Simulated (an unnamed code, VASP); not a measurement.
**GaP: VASP beside the unnamed code**

The input INCAR:

```
SYSTEM = GaP
PREC = Accurate
ENCUT = 500
EDIFF = 1E-6
ISMEAR = 0
SIGMA = 0.01
LREAL = .False.
LASPH = .True.
NELM = 120
ALGO = Normal
ISIF = 2
LWAVE = .False.
LCHARG = .False.
GGA = PS
NBANDS = 16
GGA_COMPAT = .False.
```

The input KPOINTS:

```
regular mesh
0
Gamma
  8 8 8
  0 0 0
```

Contents of POSCAR:

```
GaP
1.0
   -0.0205806966      2.7258364080      2.7464171046
    2.7258364080     -0.0205806966      2.7464171046
    2.7052557114      2.7052557114      0.0000000000
Ga P
1 1
Direct
   -0.0010092283     -0.0010092283      0.0010092283
    0.2510092283      0.2510092283      0.2489907717
```

Input for the unnamed code:

```yaml
crystal:
  lattice:
    - [-0.0205806966, 2.725836408, 2.7464171046]
    - [2.725836408, -0.0205806966, 2.7464171046]
    - [2.7052557114, 2.7052557114, 0.0]
  atoms:
    - { symbol: Ga, position: [-0.0010092283, -0.0010092283, 0.0010092283] }
    - { symbol: P, position: [0.2510092283, 0.2510092283, 0.2489907717] }
basis: {}
kpoints:
  mp_grid: { grid: [8, 8, 8] }
  band_path:
    path:
      - [0.0, 0.0, 0.0]
      - [0.0, 0.0, 0.0]
      - [0.0, 0.0, 0.0]
      - [0.0, 0.0, 0.0]
      - [0.0, 0.0, 0.0]
      - [0.0, 0.0, 0.0]
      - [0.0, 0.0, 0.0]
      - [0.0, 0.0, 0.0]
      - [0.0, 0.0, 0.0]
      - [0.0, 0.0, 0.0]
      - [0.0, 0.0, 0.0]
      - [0.0, 0.0, 0.0]
      - [0.0, 0.0, 0.0]
      - [0.0, 0.0, 0.0]
      - [0.0, 0.0, 0.0]
      - [0.0, 0.0, 0.0]
      - [0.0, 0.0, 0.0]
      - [0.0, 0.0, 0.0]
      - [0.0, 0.0, 0.0]
      - [0.0, 0.0, 0.0]
      - [0.0, 0.0, 0.0]
      - [0.0, 0.0, 0.0]
      - [0.0, 0.0, 0.0]
      - [0.0, 0.0, 0.0]
      - [0.0, 0.0, 0.0]
      - [0.0, 0.0, 0.0]
      - [0.3, 0.3, 0.0]
      - [0.3166666667, 0.3166666667, 0.0]
      - [0.3333333333, 0.3333333333, 0.0]
      - [0.35, 0.35, 0.0]
      - [0.3666666667, 0.3666666667, 0.0]
      - [0.3833333333, 0.3833333333, 0.0]
      - [0.4, 0.4, 0.0]
      - [0.4166666667, 0.4166666667, 0.0]
      - [0.4333333333, 0.4333333333, 0.0]
      - [0.45, 0.45, 0.0]
      - [0.4666666667, 0.4666666667, 0.0]
      - [0.4833333333, 0.4833333333, 0.0]
      - [0.5, 0.5, 0.0]
      - [0.0, 0.3, 0.3]
      - [0.0, 0.3166666667, 0.3166666667]
      - [0.0, 0.3333333333, 0.3333333333]
      - [0.0, 0.35, 0.35]
      - [0.0, 0.3666666667, 0.3666666667]
      - [0.0, 0.3833333333, 0.3833333333]
      - [0.0, 0.4, 0.4]
      - [0.0, 0.4166666667, 0.4166666667]
      - [0.0, 0.4333333333, 0.4333333333]
      - [0.0, 0.45, 0.45]
      - [0.0, 0.4666666667, 0.4666666667]
      - [0.0, 0.4833333333, 0.4833333333]
      - [0.0, 0.5, 0.5]
      - [0.5, 0.5, 0.5]
      - [0.5, 0.5, 0.5]
      - [0.5, 0.5, 0.5]
      - [0.5, 0.5, 0.5]
      - [0.5, 0.5, 0.5]
      - [0.5, 0.5, 0.5]
      - [0.5, 0.5, 0.5]
      - [0.5, 0.5, 0.5]
      - [0.5, 0.5, 0.5]
      - [0.5, 0.5, 0.5]
      - [0.5, 0.5, 0.5]
      - [0.5, 0.5, 0.5]
      - [0.5, 0.5, 0.5]
      - [0.0, 0.0, 0.5]
      - [0.0, 0.0, 0.5]
      - [0.0, 0.0, 0.5]
      - [0.0, 0.0, 0.5]
      - [0.0, 0.0, 0.5]
      - [0.0, 0.0, 0.5]
      - [0.0, 0.0, 0.5]
      - [0.0, 0.0, 0.5]
      - [0.0, 0.0, 0.5]
      - [0.0, 0.0, 0.5]
      - [0.0, 0.0, 0.5]
      - [0.0, 0.0, 0.5]
      - [0.0, 0.0, 0.5]
    npoints: 1
hamiltonian:
  xc: pbesol
  pseudopotentials: { kind: all_electron, lapw: {} }
scf:
  occupations: { method: fixed }
  n_extra_bands: 5
output:
  eigenvalues: true
```

Alike in both runs: task single point; functional PBEsol; k mesh 8 × 8 × 8; no spin polarisation.

|  | VASP | unnamed code |
| --- | --- | --- |
| version | VASP 6.6.1 | unnamed code |
| potentials or method | VASP PAW PBE potentials, release 64 (Ga_d, P), cutoff 500 eV | scalar-relativistic, all-electron LAPW |
| occupations | gaussian, width 0.01 eV | fixed |

|  | VASP | unnamed code | unnamed code less VASP |
| --- | --- | --- | --- |
| gap on the k mesh at the Fermi level (eV) | 1.41 | 1.41 | 0.000 |
| least direct gap on the mesh (eV) | 1.60 | 1.60 | -0.004 |

VASP's potentials were made for PBE, not for PBEsol. The unnamed code ran all-electron here, and VASP with PAW potentials.

Run times:

|  | VASP | unnamed code |
| --- | --- | --- |
| wall time | not given | 20 s |
| run on | 1 core | 4 threads |
| processor | AMD EPYC 7R43 (Zen 3) | Intel Xeon Platinum 8175M (Skylake/Cascade Lake) |
| launch command | `mpirun -np 1 vasp_std > vasp.out` | `dft run input.yaml --threads 4 --pin off --max-ram 8192MiB --backend cpu --events-out ev --progress --plain --runs-dir out` |

Each time is that of a single run on a host shared with other jobs, which can slow it. A time includes anything else that the run computed. The unnamed code was a development build. These times show the scale of the cost.
